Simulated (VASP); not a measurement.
A run of VASP 6.6.1 is set up as follows.

The input INCAR:

```
SYSTEM = B2Te
PREC = Accurate ; ENCUT = 500
EDIFF = 1E-6 ; ISMEAR = 0
SIGMA = 0.1 ; LREAL = .False.
LASPH = .True. ; NELM = 120
ALGO = Normal ; ISIF = 2
LWAVE = .False. ; LCHARG = .False.
GGA = PE ; NBANDS = 13
GGA_COMPAT = .False.
```

File KPOINTS:

```
Automatic mesh
0
Gamma
  8 8 8
  0 0 0
```

File POSCAR:

```
B2Te
1.0
   -1.4229253941      1.4229253941      5.1191477566
    1.4229253941     -1.4229253941      5.1191477566
    1.4229253941      1.4229253941     -5.1191477566
B Te
2 1
Direct
    0.7630602629      0.7630602629      0.0000000000
    0.2369397371      0.2369397371      0.0000000000
    0.0000000000      0.0000000000      0.0000000000
```

Potentials or basis: VASP PAW PBE potentials, release 64 (B, Te).

Command:

```bash
$ cat potpaw_PBE.64/B/POTCAR potpaw_PBE.64/Te/POTCAR > POTCAR
$ mpirun -np 1 vasp_std > vasp.out
```

**Question.** What does it give for the band gap on the k mesh?

**Answer.** Zero (bands 6 and 7 overlap by 5.66 eV).

**Question.** What does it give for the largest force?

**Answer.** 0.023 eV/Å.

Stress tensor (GPa, compression positive):
```
 0.10  0.00  0.00
 0.00  0.10  0.00
 0.00  0.00 -0.19
```

Caveat: spin-orbit coupling is left out, which moves the levels of the heavy elements.

Cost: the PBE single point behind this (3 atoms in its input) took 95 s of wall time on one MPI rank of Intel Xeon 8259CL. The host was shared with other jobs.
